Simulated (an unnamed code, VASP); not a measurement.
**One calculation of C, two programs**

```
C
1.0
     0.00000    1.79271    1.83645
     1.79271    0.00000    1.83645
     1.79271    1.79271    0.00000
C
2
Direct
  0.50000 0.50000 0.50000
  0.75000 0.75000 0.75000
```

Alike in both runs: task single point; functional LDA; k mesh 12 × 12 × 12; occupations gaussian, width 0.05 eV; no spin polarisation.

```csv
,VASP,unnamed code
version,VASP 6.6.1,unnamed code
potentials or method,"VASP PAW LDA potentials, release 64 (C), cutoff 520 eV","scalar-relativistic, plane waves, PAW"
valence electrons in the cell,8,8
```

VASP gave:

```
gap on the k mesh at the Fermi level (eV)                     : 3.73
least direct gap on the mesh (eV)                             : 5.22
pressure (GPa)                                                : -27.3
traceless stress, the component that is largest in VASP (GPa) : -14.58
```

Q: What did the unnamed code give for the same quantities?

A: gap on the k mesh at the Fermi level (eV): 3.74; least direct gap on the mesh (eV): 5.22; pressure (GPa): -28.6; traceless stress, the component that is largest in VASP (GPa): -14.60.

LDA's correlation is that of Perdew and Zunger in VASP and of Perdew and Wang (1992) in the unnamed code.

Cost of the runs:

|  | VASP | unnamed code |
| --- | --- | --- |
| wall time | not given | 1.2 s |
| run on | 1 core | 1 thread |
| processor | Intel Xeon 8259CL | Arm Neoverse V2 |
| launch command | `mpirun -np 1 vasp_std > vasp.out` | `dft run input.yaml --threads 1 --pin off --max-ram 2048MiB --backend cpu --events-out ev --progress --plain --runs-dir out` |

Each run was timed once on a shared host, so it is rough. A run may also have computed things that aren't shown. The unnamed code was a development build.
